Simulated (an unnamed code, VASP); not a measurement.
One calculation of Ge, two programs

INCAR

```
SYSTEM = Ge
  ALGO = Normal
  EDIFF = 1E-6
  ENCUT = 520
  GGA = CA
  ISIF = 2
  ISMEAR = 0
  LASPH = .True.
  LCHARG = .False.
  LREAL = .False.
  LWAVE = .False.
  NBANDS = 66
  NELM = 60
  PREC = Accurate
  SIGMA = 0.15
```

The input KPOINTS:

```
k-points
0
Gamma
  9 9 9
  0 0 0
```

File POSCAR:

```
Ge
1.0
    4.7337000000      2.7330029693      1.9825333333
   -4.7337000000      2.7330029693      1.9825333333
    0.0000000000     -5.4660059385      1.9825333333
Ge
8
Direct
    0.7160372198      0.7160372198      0.7160372198
    0.2839627802      0.2839627802      0.2839627802
    0.0289443365      0.7253625346      0.5322921793
    0.5322921793      0.0289443365      0.7253625346
    0.7253625346      0.5322921793      0.0289443365
    0.9710556635      0.2746374654      0.4677078207
    0.4677078207      0.9710556635      0.2746374654
    0.2746374654      0.4677078207      0.9710556635
```

Input for the unnamed code:

```yaml
crystal:
  lattice:
    - [4.7337, 2.7330029693, 1.9825333333]
    - [-4.7337, 2.7330029693, 1.9825333333]
    - [0.0, -5.4660059385, 1.9825333333]
  atoms:
    - { symbol: Ge, position: [0.7160372198, 0.7160372198, 0.7160372198] }
    - { symbol: Ge, position: [0.2839627802, 0.2839627802, 0.2839627802] }
    - { symbol: Ge, position: [0.0289443365, 0.7253625346, 0.5322921793] }
    - { symbol: Ge, position: [0.5322921793, 0.0289443365, 0.7253625346] }
    - { symbol: Ge, position: [0.7253625346, 0.5322921793, 0.0289443365] }
    - { symbol: Ge, position: [0.9710556635, 0.2746374654, 0.4677078207] }
    - { symbol: Ge, position: [0.4677078207, 0.9710556635, 0.2746374654] }
    - { symbol: Ge, position: [0.2746374654, 0.4677078207, 0.9710556635] }
basis:
  ecutwfc: 420
kpoints:
  mp_grid: { grid: [9, 9, 9] }
hamiltonian:
  xc: lda
  pseudopotentials: { kind: paw, paw: { folder: soft_1 } }
scf:
  occupations: { method: gaussian, width: 0.15 }
output:
  forces: true
  stress: true
  eigenvalues: true
```

Alike in both runs: task single point; functional LDA; k mesh 9 × 9 × 9; occupations gaussian, width 0.15 eV; no spin polarisation.

|  | VASP | unnamed code |
| --- | --- | --- |
| version | VASP 6.6.1 | unnamed code |
| potentials or method | VASP PAW LDA potentials, release 64 (Ge_d) | scalar-relativistic, plane waves, PAW |
| plane-wave cutoff (eV) | 520 | 420 |
| valence electrons in the cell | 112 | 112 |

VASP gave:

| Quantity | Value |
| --- | --- |
| gap on the k mesh at the Fermi level (eV) | none |
| pressure (GPa) | 3.7 |
| traceless stress, the component that is largest in VASP (GPa) | -5.89 |
| rms of the force components (eV/Å) | 0.260 |

Q: Estimate the unnamed code's values.

A: gap on the k mesh at the Fermi level (eV): none; pressure (GPa): 3.5; traceless stress, the component that is largest in VASP (GPa): -5.84; rms of the force components (eV/Å): 0.255.

The unnamed code warns that its potentials were made for another functional, while VASP's fit it. LDA's correlation is that of Perdew and Zunger in VASP and of Perdew and Wang (1992) in the unnamed code. Atom by atom the forces differ by 0.006 eV/Å (rms over components). A gap of «none» marks a metal or a gap that the smearing closes.

Time and hardware:

|  | unnamed code | VASP |
| --- | --- | --- |
| wall time | 7.4 s | not given |
| run on | 4 threads | 1 core |
| processor | AMD EPYC 9R45 (Zen 5) | Intel Xeon 6975P-C (Granite Rapids) |
| launch command | `dft run input.yaml --threads 4 --pin off --max-ram 8192MiB --backend cpu --events-out ev --progress --plain --runs-dir out` | `mpirun -np 1 vasp_std > vasp.out` |

Each time is that of a single run on a shared host, so it is rough. A run may also have computed things that aren't shown. The unnamed code was a development build. These times show the scale of the cost.
